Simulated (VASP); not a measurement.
# LaPRuO (P4/nmm) in VASP: notebook

LaPRuO is run at these levels: PBE; tasks: single point.

Everything below comes from runs of VASP 6.6.1. Logs are shortened: lines on timing, memory, paths and dates and some standing lists are left out, and cuts for length are marked.

## 1. The cell of the first run

The structure is tetragonal, space group P4/nmm (No. 129). The conventional cell has a = 4.032 Å, b = 4.032 Å, c = 8.299 Å, α = 90.00°, β = 90.00°, γ = 90.00°. La (site symmetry 4mm) has 4 O at 2.36 Å within 3.1 Å. P (site symmetry 4mm) has 4 Ru at 2.32 Å within 3.1 Å. Ru (site symmetry -4m2) has 4 P at 2.32 Å and 4 Ru at 2.85 Å within 3.1 Å. O (site symmetry -4m2) has 4 La at 2.36 Å and 4 O at 2.85 Å within 3.1 Å.

## 2. Single point, PBE (16.87 Å³/atom)

Contents of INCAR:

```
  PREC = Accurate
  ENCUT = 520
  EDIFF = 1E-6
  ISMEAR = 0
  SIGMA = 0.05
  LREAL = False
  LASPH = True
  NELM = 100
  ALGO = Normal
  ISIF = 2
  LWAVE = False
  LCHARG = False
  GGA = PE
  NBANDS = 46
```

Contents of KPOINTS:

```
regular mesh
0
Gamma
  8 8 4
```

Contents of POSCAR:

```
LaPRuO
1.0
    4.0323568268      0.0000000000      0.0000000000
    0.0000000000      4.0323568268      0.0000000000
    0.0000000000      0.0000000000      8.2987333007
La P Ru O
2 2 2 2
Direct
    0.0000000000      0.5000000000      0.8530502646
    0.5000000000      0.0000000000      0.1469497354
    0.5000000000      0.0000000000      0.6395094959
    0.0000000000      0.5000000000      0.3604905041
    0.0000000000      0.0000000000      0.5000000000
    0.5000000000      0.5000000000      0.5000000000
    0.5000000000      0.5000000000      0.0000000000
    0.0000000000      0.0000000000      0.0000000000
```

Potentials or basis: VASP PAW PBE potentials, release 64 (La, P, Ru_pv, O).

Launch:

```bash
cat potpaw_PBE.64/La/POTCAR potpaw_PBE.64/P/POTCAR potpaw_PBE.64/Ru_pv/POTCAR potpaw_PBE.64/O/POTCAR > POTCAR
mpirun -np 1 vasp_std > vasp.out
```

OUTCAR:

```text
PREC = Accurate
   ENCUT = 520
   EDIFF = 1E-6
   ISMEAR = 0
   LREAL = False
   LASPH = True
   NELM = 100
   ISIF = 2
   GGA = PE

 ion  position               nearest neighbor table
   1  0.000  0.500  0.853-   7 2.36   8 2.36   8 2.36   7 2.36
   2  0.500  0.000  0.147-   7 2.36   8 2.36   7 2.36   8 2.36
   3  0.500  0.000  0.640-   5 2.32   6 2.32   6 2.32   5 2.32
   4  0.000  0.500  0.360-   5 2.32   6 2.32   5 2.32   6 2.32
   5  0.000  0.000  0.500-   3 2.32   4 2.32   4 2.32   3 2.32   6 2.85   6 2.85   6 2.85   6 2.85

   6  0.500  0.500  0.500-   3 2.32   4 2.32   3 2.32   4 2.32   5 2.85   5 2.85   5 2.85   5 2.85

   7  0.500  0.500  0.000-   1 2.36   2 2.36   2 2.36   1 2.36
   8  0.000  0.000  0.000-   1 2.36   2 2.36   1 2.36   2 2.36

  LATTYP: Found a simple tetragonal cell.
 ALAT       =     4.0323568268
 C/A-ratio  =     2.0580354510

  Lattice vectors:

 A1 = (   4.0323568268,   0.0000000000,   0.0000000000)
 A2 = (   0.0000000000,   4.0323568268,   0.0000000000)
 A3 = (   0.0000000000,   0.0000000000,   8.2987333007)

Analysis of symmetry for initial positions (statically):
=====================================================================
 Subroutine PRICEL returns:
 Original cell was already a primitive cell.

 Routine SETGRP: Setting up the symmetry group for a
 simple tetragonal supercell.

 Subroutine GETGRP returns: Found 16 space group operations
 (whereof  8 operations were pure point group operations)
 out of a pool of 16 trial point group operations.

The static configuration has the point symmetry D_2d.
 The point group associated with its full space group is D_4h.

Analysis of symmetry for dynamics (positions and initial velocities):
=====================================================================
 Subroutine PRICEL returns:
 Original cell was already a primitive cell.

 Routine SETGRP: Setting up the symmetry group for a
 simple tetragonal supercell.

 Subroutine GETGRP returns: Found 16 space group operations
 (whereof  8 operations were pure point group operations)
 out of a pool of 16 trial point group operations.

The dynamic configuration has the point symmetry D_2d.
 The point group associated with its full space group is D_4h.

 Subroutine INISYM returns: Found 16 space group operations
 (whereof  8 operations are pure point group operations),
 and found     1 'primitive' translations

----------------------------------------------------------------------------------------

                                     Primitive cell

  volume of cell :     134.9366

  direct lattice vectors                    reciprocal lattice vectors
     4.032356827  0.000000000  0.000000000     0.247993926  0.000000000  0.000000000
     0.000000000  4.032356827  0.000000000     0.000000000  0.247993926  0.000000000
     0.000000000  0.000000000  8.298733301     0.000000000  0.000000000  0.120500318

  length of vectors
     4.032356827  4.032356827  8.298733301     0.247993926  0.247993926  0.120500318

  position of ions in fractional coordinates (direct lattice)
     0.000000000  0.500000000  0.853050265
     0.500000000  0.000000000  0.146949735
     0.500000000  0.000000000  0.639509496
     0.000000000  0.500000000  0.360490504
     0.000000000  0.000000000  0.500000000
     0.500000000  0.500000000  0.500000000
     0.500000000  0.500000000  0.000000000
     0.000000000  0.000000000  0.000000000

  ion indices of the primitive-cell ions
   primitive index   ion index
                 1           1
                 2           2
                 3           3
                 4           4
                 5           5
                 6           6
                 7           7
                 8           8

----------------------------------------------------------------------------------------

 KPOINTS: regular mesh

Automatic generation of k-mesh.
 Grid dimensions read from file:
 generate k-points for:    8    8    4

 Generating k-lattice:

  Cartesian coordinates                     Fractional coordinates (reciprocal lattice)
     0.030999241  0.000000000  0.000000000     0.125000000  0.000000000  0.000000000
     0.000000000  0.030999241  0.000000000     0.000000000  0.125000000  0.000000000
     0.000000000  0.000000000  0.030125079     0.000000000  0.000000000  0.250000000

  Length of vectors
     0.030999241  0.030999241  0.030125079

  Shift w.r.t. Gamma in fractional coordinates (k-lattice)
     0.000000000  0.000000000  0.000000000

 Subroutine IBZKPT returns following result:
 ===========================================

 Found     45 irreducible k-points:

 Following reciprocal coordinates:
            Coordinates               Weight
  0.000000  0.000000  0.000000      1.000000
  0.125000  0.000000  0.000000      4.000000
  0.250000  0.000000  0.000000      4.000000
  0.375000  0.000000  0.000000      4.000000
  0.500000  0.000000  0.000000      2.000000
  0.125000  0.125000  0.000000      4.000000
[... 16 lines left out ...]
  0.375000  0.125000  0.250000     16.000000
  0.500000  0.125000  0.250000      8.000000
 [... further k-points ...]
   k-points           NKPTS =     45   k-points in BZ     NKDIM =     45   number of bands    NBANDS=     46
   number of dos      NEDOS =    301   number of ions     NIONS =      8
   total plane-waves  NPLWV =  57600
   dimension x,y,z NGX =    30 NGY =   30 NGZ =   64
   dimension x,y,z NGXF=    60 NGYF=   60 NGZF=  128
   ions per type =               2   2   2   2
   NGX,Y,Z   is equivalent  to a cutoff of  12.37, 12.37, 12.82 a.u.
   NGXF,Y,Z  is equivalent  to a cutoff of  24.74, 24.74, 25.64 a.u.
 SYSTEM =  unknown system
   PREC   = accura    normal or accurate (medium, high low for compatibility)
   ISTART =      0    job   : 0-new  1-cont  2-samecut
   ICHARG =      2    charge: 1-file 2-atom 10-const
   ISPIN  =      1    spin polarized calculation?
   LNONCOLLINEAR =      F non collinear calculations
   LSORBIT =      F    spin-orbit coupling
   LASPH  =      T    aspherical Exc in radial PAW
   ENCUT  =  520.0 eV  38.22 Ry    6.18 a.u.   7.50  7.50 15.43*2*pi/ulx,y,z
   NELM   =    100;   NELMIN=  2; NELMDL= -5     # of ELM steps
   EDIFF  = 0.1E-05   stopping-criterion for ELM
   LREAL  =      F    real-space projection
   EDIFFG = 0.1E-04   stopping-criterion for IOM
   NSW    =      0    number of steps for IOM
   IBRION =     -1    ionic relax: 0-MD 1-quasi-New 2-CG
   NFREE  =      0    steps in history (QN), initial steepest desc. (CG)
   ISIF   =      2    stress and relaxation
   ISYM   =      2    0-nonsym 1-usesym 2-fastsym
   POTIM  = 0.5000    time-step for ionic-motion
   TEBEG  =    0.0;   TEEND  =   0.0 temperature during run
   PSTRESS=    0.0 pullay stress
   NELECT =      72.0000    total number of electrons
   NUPDOWN=      -1.0000    fix difference up-down
   EMIN   =  10.00;   EMAX   =-10.00  energy-range for DOS
   EFERMI =   0.00;   METHOD = LEGACY
   ISMEAR =     0;   SIGMA  =   0.05  broadening in eV -4-tet -1-fermi 0-gaus
   EFERMI_NEDOS =   21; number of points for ismear=-14 and -15
   IALGO  =     38    algorithm
   IMIX   =      4    mixing-type and parameters
     AMIX     =   0.40;   BMIX     =  1.00
     AMIX_MAG =   1.60;   BMIX_MAG =  1.00
  volume/ion in A,a.u.               =      16.87       113.82
  Fermi-wavevector in a.u.,A,eV,Ry     =   1.327830  2.509235 23.988868  1.763132
  Thomas-Fermi vector in A             =   2.457113
   LORBIT       =      0    0 simple, 1 ext, 2 COOP (PROOUT), +10 PAW based schemes
   GGA     = PE    functional components
   LHFCALC =     F    Hartree Fock is set to
   AEXX    =    0.0000 exact exchange contribution
   IVDW    =     0    specifies the selected vdW correction
   LEPSILON=     F    determine dielectric tensor
   LRPA    =     F    only Hartree local field effects (RPA)
 non-spin polarized calculation
 Gauss-broadening in eV      SIGMA  =   0.05
  energy-cutoff  :      520.00
  volume of cell :      134.94
 maximum number of plane-waves:      3671
 NGX is ok and might be reduce to    30
   NGX = 15   NGY = 15   NGZ = 31

 number of electron      71.9999994 magnetization

 Free energy of the ion-electron system (eV)
  ---------------------------------------------------
  ext. energy  EPLUGINS =         0.00000000
  ---------------------------------------------------
  free energy    TOTEN  =       -65.45058889 eV

  energy without entropy =      -65.44692494  energy(sigma->0) =      -65.44875691

 E-fermi :   8.9712     XC(G=0): -11.1932

 val. band max:        8.9557055380   @ k =   0.1250   0.1250   0.2500
 cond. band min:       8.9801933544   @ k =   0.1250   0.1250   0.5000
 fundamental gap:      0.0244878164
 Fermi energy:         8.9711793996

 k-point     1 :       0.0000    0.0000    0.0000
  band No.  band energies     occupation
      1     -33.6481      2.00000
      2     -33.6481      2.00000
      3     -33.3509      2.00000
      4     -33.3509      2.00000
      5     -33.2674      2.00000
      6     -33.1908      2.00000
[... 38 lines left out ...]
     45      12.3425      0.00000
     46      12.3630      0.00000

 k-point     2 :       0.1250    0.0000    0.0000
  band No.  band energies     occupation
      1     -33.6383      2.00000
      2     -33.6370      2.00000
      3     -33.3638      2.00000
      4     -33.3624      2.00000
      5     -33.2644      2.00000
      6     -33.1936      2.00000
[... 38 lines left out ...]
     45      12.2761      0.00000
     46      12.3492      0.00000

 k-point     3 :       0.2500    0.0000    0.0000
  band No.  band energies     occupation
      1     -33.6098      2.00000
      2     -33.6052      2.00000
      3     -33.3998      2.00000
      4     -33.3951      2.00000
      5     -33.2557      2.00000
      6     -33.2015      2.00000
[... 1018 lines left out ...]
     45      12.3376      0.00000
     46      12.3759      0.00000

 k-point    24 :       0.5000    0.1250    0.2500
  band No.  band energies     occupation
      1     -33.5781      2.00000
      2     -33.5781      2.00000
      3     -33.4333      2.00000
      4     -33.4333      2.00000
      5     -33.2280      2.00000
      6     -33.2280      2.00000
[... 38 lines left out ...]
     45      12.3624      0.00000
     46      12.3802      0.00000

 [... further k-points ...]

------------------------ aborting loop because EDIFF is reached ----------------------------------------

  FORCE on cell =-STRESS in cart. coord.  units (eV):
  Direction    XX          YY          ZZ          XY          YZ          ZX
  --------------------------------------------------------------------------------------
  -------------------------------------------------------------------------------------
  Total        3.5947533      3.5947533      3.5776228      0.0000000      0.0000000     -0.0000000
  in kB       42.6825100     42.6825100     42.4791106      0.0000000      0.0000000     -0.0000000
  external PRESSURE =      42.6147102 kB  Pullay stress =       0.0000000 kB

 VOLUME and BASIS-vectors are now :
 -----------------------------------------------------------------------------
  energy-cutoff  :      520.00
  volume of cell :      134.94
      direct lattice vectors                 reciprocal lattice vectors
     4.032356827  0.000000000  0.000000000     0.247993926  0.000000000  0.000000000
     0.000000000  4.032356827  0.000000000     0.000000000  0.247993926  0.000000000
     0.000000000  0.000000000  8.298733301     0.000000000  0.000000000  0.120500318

 POSITION                                       TOTAL-FORCE (eV/Angst)
 -----------------------------------------------------------------------------------
      0.00000      2.01618      7.07924        -0.000000      0.000000      0.006598
      2.01618      0.00000      1.21950         0.000000     -0.000000     -0.006598
      2.01618      0.00000      5.30712        -0.000000      0.000000      0.002249
      0.00000      2.01618      2.99161         0.000000     -0.000000     -0.002249
      0.00000      0.00000      4.14937        -0.000000      0.000000      0.000000
      2.01618      2.01618      4.14937        -0.000000     -0.000000      0.000000
      2.01618      2.01618      0.00000        -0.000000     -0.000000      0.000000
      0.00000      0.00000      0.00000        -0.000000      0.000000      0.000000
 -----------------------------------------------------------------------------------
    total drift:                                0.000000      0.000000      0.000000

  FREE ENERGIE OF THE ION-ELECTRON SYSTEM (eV)
  ---------------------------------------------------
  free  energy   TOTEN  =       -65.4505888868 eV

  energy  without entropy=      -65.4469249354  energy(sigma->0) =      -65.44875691
```

Run time: 3.4 min. Hardware: 1 thread of Intel Xeon 6975P-C (Granite Rapids), shared host; peak memory 0.41 GiB.

Results:

```
Free energy            : -65.4506 eV
Pressure               : 4.3 GPa
Largest force          : 0.007 eV/Å
Band gap on the k mesh : zero (bands 36 and 37 overlap by 1.01 eV)
```

Forces in eV/Å, atoms in the order of the input:
```
La   0.000  0.000  0.007
La   0.000  0.000 -0.007
P    0.000  0.000  0.002
P    0.000  0.000 -0.002
Ru   0.000  0.000  0.000
Ru   0.000  0.000  0.000
O    0.000  0.000  0.000
O    0.000  0.000  0.000
```

Levels at points of the mesh, in eV from the Fermi level:
```
           k point  band 33  band 34  band 35  band 36  band 37  band 38  band 39  band 40
(0.00, 0.00, 0.00)    -0.17    -0.05     0.35     0.35     1.54     1.56     2.53     2.84
(0.50, 0.00, 0.00)    -1.98    -1.98    -0.81    -0.81     1.71     1.71     1.91     1.91
(0.50, 0.50, 0.00)    -1.79    -1.79    -0.72    -0.72    -0.66    -0.66     1.78     1.78
(0.00, 0.00, 0.50)    -0.18     0.10     0.34     0.34     1.25     1.54     1.95     3.02
(0.50, 0.00, 0.50)    -1.93    -1.93    -0.91    -0.91     1.89     1.89     2.08     2.08
(0.50, 0.50, 0.50)    -1.88    -1.88    -0.73    -0.73    -0.66    -0.66     1.77     1.77
```

Caveat: the cell stands under pressure; spin-orbit coupling is left out, which moves the levels of the heavy elements.

## 3. Single point, PBE (17.22 Å³/atom)

This run uses another cell than the first one, of 17.22 Å³/atom.

Contents of INCAR:

```
SYSTEM = LaPRuO
PREC = Accurate
ENCUT = 520
EDIFF = 1E-7
ISMEAR = 0
SIGMA = 0.05
LREAL = .False.
LASPH = .True.
NELM = 60
ALGO = Normal
ISIF = 2
LWAVE = .False.
LCHARG = .False.
GGA = PE
NBANDS = 46
```

Contents of KPOINTS:

```
regular mesh
0
Gamma
  8 8 4
  0 0 0
```

Contents of POSCAR:

```
LaPRuO
1.0
    4.0479669967      0.0000000000      0.0000000000
    0.0000000000      4.0479669967      0.0000000000
    0.0000000000      0.0000000000      8.4064113374
La P Ru O
2 2 2 2
Direct
    0.0000000000      0.5000000000      0.8541918431
    0.5000000000      0.0000000000      0.1458081569
    0.5000000000      0.0000000000      0.6376215174
    0.0000000000      0.5000000000      0.3623784826
    0.0000000000      0.0000000000      0.5000000000
    0.5000000000      0.5000000000      0.5000000000
    0.5000000000      0.5000000000      0.0000000000
    0.0000000000      0.0000000000      0.0000000000
```

Potentials or basis: VASP PAW PBE potentials, release 64 (La, P, Ru_pv, O).

Launch:

```bash
cat potpaw_PBE.64/La/POTCAR potpaw_PBE.64/P/POTCAR potpaw_PBE.64/Ru_pv/POTCAR potpaw_PBE.64/O/POTCAR > POTCAR
mpirun -np 1 vasp_std > vasp.out
```

Wall time 3.3 min (1 thread of Intel Xeon 6975P-C (Granite Rapids), shared host); peak memory 0.42 GiB.

It converged, with:

```
Free energy            : -65.5061 eV
Pressure               : 1.9 GPa
Largest force          : 0.011 eV/Å
Band gap on the k mesh : zero (bands 36 and 37 overlap by 1.00 eV)
```

Forces on the atoms (eV/Å):
```
La   0.000  0.000  0.011
La   0.000  0.000 -0.011
P    0.000  0.000  0.001
P    0.000  0.000 -0.001
Ru   0.000  0.000  0.000
Ru   0.000  0.000  0.000
O    0.000  0.000  0.000
O    0.000  0.000  0.000
```

Levels at points of the mesh, in eV from the Fermi level:
```
           k point  band 33  band 34  band 35  band 36  band 37  band 38  band 39  band 40
(0.00, 0.00, 0.00)    -0.19    -0.06     0.35     0.35     1.50     1.54     2.46     2.73
(0.50, 0.00, 0.00)    -1.96    -1.96    -0.80    -0.80     1.71     1.71     1.92     1.92
(0.50, 0.50, 0.00)    -1.80    -1.80    -0.71    -0.71    -0.65    -0.65     1.73     1.73
(0.00, 0.00, 0.50)    -0.19     0.10     0.34     0.34     1.22     1.50     1.92     2.94
(0.50, 0.00, 0.50)    -1.92    -1.92    -0.89    -0.89     1.88     1.88     2.07     2.07
(0.50, 0.50, 0.50)    -1.89    -1.89    -0.72    -0.72    -0.65    -0.65     1.73     1.73
```

Caveat: spin-orbit coupling is left out, which moves the levels of the heavy elements.

[end of part 1 of 2]

The gap in the log of VASP goes by the Fermi energy; the results here count the filled bands.